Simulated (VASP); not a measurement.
**SrTe: single point with PBE**

The system is SrTe.

```
CELL_PARAMETERS angstrom
0.00000 3.35276 3.35276
3.35276 0.00000 3.35276
3.35276 3.35276 0.00000
ATOMIC_POSITIONS crystal
Sr 0.00000 0.00000 0.00000
Te 0.50000 0.50000 0.50000
```

| Item | Value |
| --- | --- |
| Program | VASP 6.6.1 |
| Task | single point |
| Functional | PBE |
| Potentials or basis | VASP PAW PBE potentials, release 64 (Sr_sv, Te) |
| Cutoff | 500 eV |
| k mesh | 6 × 6 × 6 |
| Occupations | gaussian, width 0.01 eV |
| Spin | no spin polarisation |

| Property | Result |
| --- | --- |
| Pressure | 0.3 GPa |
| Band gap on the k mesh | 1.75 eV, indirect (least direct gap 2.47 eV) |

Levels at points of the mesh, in eV from the valence-band top:
| k point | band 6 | band 7 | band 8 | band 9 | band 10 | band 11 |
| --- | --- | --- | --- | --- | --- | --- |
| (0.00, 0.00, 0.00) | 0.00 | 0.00 | 0.00 | 2.76 | 3.29 | 3.29 |
| (0.50, 0.00, 0.00) | -2.77 | -1.07 | -1.07 | 3.85 | 5.12 | 5.30 |
| (0.50, 0.50, 0.00) | -1.94 | -0.73 | -0.73 | 1.75 | 3.83 | 4.79 |

Run time: 40 s on 1 thread of Intel Xeon 8259CL, with other jobs on the host, peak memory 0.21 GiB.

Caveat: spin-orbit coupling is left out, which moves the levels of the heavy elements. A k mesh can miss the band edges.
